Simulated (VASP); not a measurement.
# RaSi (Fm-3m) in VASP: single point with PBEsol

Aim: the single point of RaSi with PBEsol.

Everything below comes from runs of VASP 6.6.1. Logs are shortened: lines on timing, memory, paths and dates and some standing lists are left out, and cuts for length are marked.

### 1 The cell of the first run

It takes space group Fm-3m (No. 225, cubic). The conventional cell has a = 6.853 Å, b = 6.853 Å, c = 6.853 Å, α = 90.00°, β = 90.00°, γ = 90.00°. Ra (site symmetry m-3m) has 6 Si at 3.43 Å within 4.5 Å. Si (site symmetry m-3m) has 6 Ra at 3.43 Å within 4.5 Å.

### 2 Single point, PBEsol

File POSCAR:

```
RaSi
1.0
    0.0000000000      3.4267334441      3.4267334441
    3.4267334441      0.0000000000      3.4267334441
    3.4267334441      3.4267334441      0.0000000000
Ra Si
1 1
Direct
    0.5000000000      0.5000000000      0.5000000000
    0.0000000000      0.0000000000      0.0000000000
```

File INCAR.step1:

```
ALGO = Normal
EDIFF = 1E-7
ENCUT = 520
GGA = PS
ISIF = 2
ISMEAR = 0
LASPH = True
LCHARG = True
LREAL = False
LWAVE = False
NBANDS = 14
NELM = 100
PREC = Accurate
SIGMA = 0.05
```

File KPOINTS.step1:

```
k-points
0
Gamma
  8 8 8
```

File INCAR.step2:

```
ALGO = Normal
EDIFF = 1E-7
ENCUT = 520
GGA = PS
ICHARG = 11
ISIF = 2
ISMEAR = -5
LASPH = True
LCHARG = False
LORBIT = 11
LREAL = False
LWAVE = False
NBANDS = 14
NEDOS = 2001
NELM = 100
PREC = Accurate
SIGMA = 0.05
```

File KPOINTS.step2:

```
k-points
0
Gamma
  12 12 12
```

Potentials or basis: VASP PAW PBE potentials, release 64 (Ra_sv, Si).

The run is started by

```
> cat potpaw_PBE.64/Ra_sv/POTCAR potpaw_PBE.64/Si/POTCAR > POTCAR
> cp INCAR.step1 INCAR
> cp KPOINTS.step1 KPOINTS
> mpirun -np 1 vasp_std > vasp.out
> cp INCAR.step2 INCAR
> cp KPOINTS.step2 KPOINTS
> mpirun -np 1 vasp_std > vasp.out
```

OUTCAR:

```text
EDIFF = 1E-7
   ENCUT = 520
   GGA = PS
   ICHARG = 11
   ISIF = 2
   ISMEAR = -5
   LASPH = True
   LORBIT = 11
   LREAL = False
   NELM = 100
   PREC = Accurate

 ion  position               nearest neighbor table
   1  0.500  0.500  0.500-
   2  0.000  0.000  0.000-

  LATTYP: Found a face centered cubic cell.
 ALAT       =     6.8534668882

  Lattice vectors:

 A1 = (   0.0000000000,   3.4267334441,   3.4267334441)
 A2 = (   3.4267334441,   0.0000000000,   3.4267334441)
 A3 = (   3.4267334441,   3.4267334441,   0.0000000000)

Analysis of symmetry for initial positions (statically):
=====================================================================
 Subroutine PRICEL returns:
 Original cell was already a primitive cell.

 Routine SETGRP: Setting up the symmetry group for a
 face centered cubic supercell.

 Subroutine GETGRP returns: Found 48 space group operations
 (whereof 48 operations were pure point group operations)
 out of a pool of 48 trial point group operations.

The static configuration has the point symmetry O_h .

Analysis of symmetry for dynamics (positions and initial velocities):
=====================================================================
 Subroutine PRICEL returns:
 Original cell was already a primitive cell.

 Routine SETGRP: Setting up the symmetry group for a
 face centered cubic supercell.

 Subroutine GETGRP returns: Found 48 space group operations
 (whereof 48 operations were pure point group operations)
 out of a pool of 48 trial point group operations.

The dynamic configuration has the point symmetry O_h .

 Subroutine INISYM returns: Found 48 space group operations
 (whereof 48 operations are pure point group operations),
 and found     1 'primitive' translations

----------------------------------------------------------------------------------------

                                     Primitive cell

  volume of cell :      80.4768

  direct lattice vectors                    reciprocal lattice vectors
     0.000000000  3.426733444  3.426733444    -0.145911553  0.145911553  0.145911553
     3.426733444  0.000000000  3.426733444     0.145911553 -0.145911553  0.145911553
     3.426733444  3.426733444  0.000000000     0.145911553  0.145911553 -0.145911553

  length of vectors
     4.846132911  4.846132911  4.846132911     0.252726224  0.252726224  0.252726224

  position of ions in fractional coordinates (direct lattice)
[... 98 lines left out ...]
   IALGO  =     38    algorithm
   IMIX   =      4    mixing-type and parameters
     AMIX     =   0.40;   BMIX     =  1.00
     AMIX_MAG =   1.60;   BMIX_MAG =  1.00
  volume/ion in A,a.u.               =      40.24       271.54
  Fermi-wavevector in a.u.,A,eV,Ry     =   0.913890  1.727001 11.363513  0.835195
  Thomas-Fermi vector in A             =   2.038454
   LORBIT       =     11    0 simple, 1 ext, 2 COOP (PROOUT), +10 PAW based schemes
   GGA     = PS    functional components
   LHFCALC =     F    Hartree Fock is set to
   AEXX    =    0.0000 exact exchange contribution
   IVDW    =     0    specifies the selected vdW correction
   LEPSILON=     F    determine dielectric tensor
   LRPA    =     F    only Hartree local field effects (RPA)
 non-spin polarized calculation
 Fermi weights with tetrahedron method with Bloechl corrections
  energy-cutoff  :      520.00
  volume of cell :       80.48
 maximum number of plane-waves:      2200

 number of electron      14.0000001 magnetization

 Free energy of the ion-electron system (eV)
  ---------------------------------------------------
  ext. energy  EPLUGINS =         0.00000000
  ---------------------------------------------------
  free energy    TOTEN  =        -6.41413723 eV

  energy without entropy =       -6.41413723  energy(sigma->0) =       -6.41413723

 E-fermi :   2.8344     XC(G=0):  -8.5437

 val. band max:        2.8552584757   @ k =   0.5000   0.5000   0.0000
 cond. band min:       2.8277092662   @ k =  -0.4167   0.4167   0.0000
 fundamental gap:     -0.0275492095
 Fermi energy:         2.8343525164

 k-point     1 :       0.0000    0.0000    0.0000
  band No.  band energies     occupation
      1     -26.3474      2.00000
      2      -8.0043      2.00000
      3      -8.0043      2.00000
      4      -8.0043      2.00000
      5      -4.0535      2.00000
      6       3.8335      0.00000
      7       3.8335      0.00000
      8       3.8335      0.00000
      9       5.4283      0.00000
     10       5.4283      0.00000
     11       5.4283      0.00000
     12       5.9695      0.00000
     13       6.3780      0.00000
     14       6.3780      0.00000
[... 377 lines left out ...]
      1     -26.3309      2.00000
      2      -8.5590      2.00000
      3      -8.1476      2.00000
      4      -8.0684      2.00000
      5      -2.7742      2.00000
      6       1.1502      2.00000
      7       2.5253      2.00000
      8       2.6049      2.00000
      9       6.4329      0.00000
     10       7.0552      0.00000
     11       7.6592      0.00000
     12       8.8314      0.00000
     13       9.2535      0.00000
     14       9.8117      0.00000

 [... further k-points ...]

------------------------ aborting loop because EDIFF is reached ----------------------------------------

  FORCE on cell =-STRESS in cart. coord.  units (eV):
  Direction    XX          YY          ZZ          XY          YZ          ZX
  --------------------------------------------------------------------------------------
  -------------------------------------------------------------------------------------
  Total       -0.0855658     -0.0855658     -0.0855658      0.0000000     -0.0000000      0.0000000
  in kB       -1.7034900     -1.7034900     -1.7034900      0.0000000     -0.0000000      0.0000000
  external PRESSURE =      -1.7034900 kB  Pullay stress =       0.0000000 kB

 VOLUME and BASIS-vectors are now :
 -----------------------------------------------------------------------------
  energy-cutoff  :      520.00
  volume of cell :       80.48
      direct lattice vectors                 reciprocal lattice vectors
     0.000000000  3.426733444  3.426733444    -0.145911553  0.145911553  0.145911553
     3.426733444  0.000000000  3.426733444     0.145911553 -0.145911553  0.145911553
     3.426733444  3.426733444  0.000000000     0.145911553  0.145911553 -0.145911553

 POSITION                                       TOTAL-FORCE (eV/Angst)
 -----------------------------------------------------------------------------------
      3.42673      3.42673      3.42673        -0.000000     -0.000000      0.000000
      0.00000      0.00000      0.00000         0.000000      0.000000     -0.000000
 -----------------------------------------------------------------------------------
    total drift:                                0.000000      0.000000      0.000000

  FREE ENERGIE OF THE ION-ELECTRON SYSTEM (eV)
  ---------------------------------------------------
  free  energy   TOTEN  =        -6.4141372336 eV

  energy  without entropy=       -6.4141372336  energy(sigma->0) =       -6.41413723

 total charge

# of ion       s       p       d       f       tot
--------------------------------------------------
    1        1.999   5.217   0.237   0.017   7.471
    2        0.858   0.740   0.000   0.000   1.598
--------------------------------------------------
tot          2.858   5.957   0.237   0.017   9.069
```

OSZICAR.step1:

```text
N       E                     dE             d eps       ncg     rms          rms(c)
DAV:   1     0.787094988336E+02    0.78709E+02   -0.51336E+03   812   0.783E+02
DAV:   2     0.101604435823E+01   -0.77693E+02   -0.73813E+02   998   0.177E+02
DAV:   3    -0.619901623562E+01   -0.72151E+01   -0.71558E+01  1148   0.525E+01
DAV:   4    -0.647742466574E+01   -0.27841E+00   -0.27730E+00  1366   0.111E+01
DAV:   5    -0.648083523777E+01   -0.34106E-02   -0.34104E-02  1198   0.104E+00    0.110E+01
DAV:   6    -0.642102102720E+01    0.59814E-01   -0.77901E-02  1010   0.115E+00    0.714E+00
DAV:   7    -0.641801864318E+01    0.30024E-02   -0.89619E-02  1034   0.130E+00    0.100E+00
DAV:   8    -0.641532159368E+01    0.26970E-02   -0.17400E-02   986   0.638E-01    0.222E-01
DAV:   9    -0.641538327816E+01   -0.61684E-04   -0.99768E-04  1082   0.177E-01    0.461E-01
DAV:  10    -0.641537067203E+01    0.12606E-04   -0.50424E-05  1156   0.512E-02    0.273E-02
DAV:  11    -0.641537263418E+01   -0.19622E-05   -0.10117E-05  1092   0.204E-02    0.715E-02
DAV:  12    -0.641537282677E+01   -0.19259E-06   -0.10815E-06  1142   0.635E-03    0.420E-02
DAV:  13    -0.641537258628E+01    0.24050E-06   -0.48247E-07  1046   0.342E-03    0.743E-03
DAV:  14    -0.641537261371E+01   -0.27431E-07   -0.42382E-08   592   0.127E-03
   1 F= -.64153726E+01 E0= -.64102726E+01  d E =-.102001E-01
```

Run time: 42 s. Hardware: 1 thread of Intel Xeon 6975P-C (Granite Rapids), shared host; peak memory 0.26 GiB.

What came out:

```yaml
Valence_electrons_inside_the_program's_atomic_spheres: Ra 7.47; Si 1.60
```

Caveat: the PAW data sets were made with another functional, which shifts forces and pressure a little; spin-orbit coupling is left out, which moves the levels of the heavy elements.
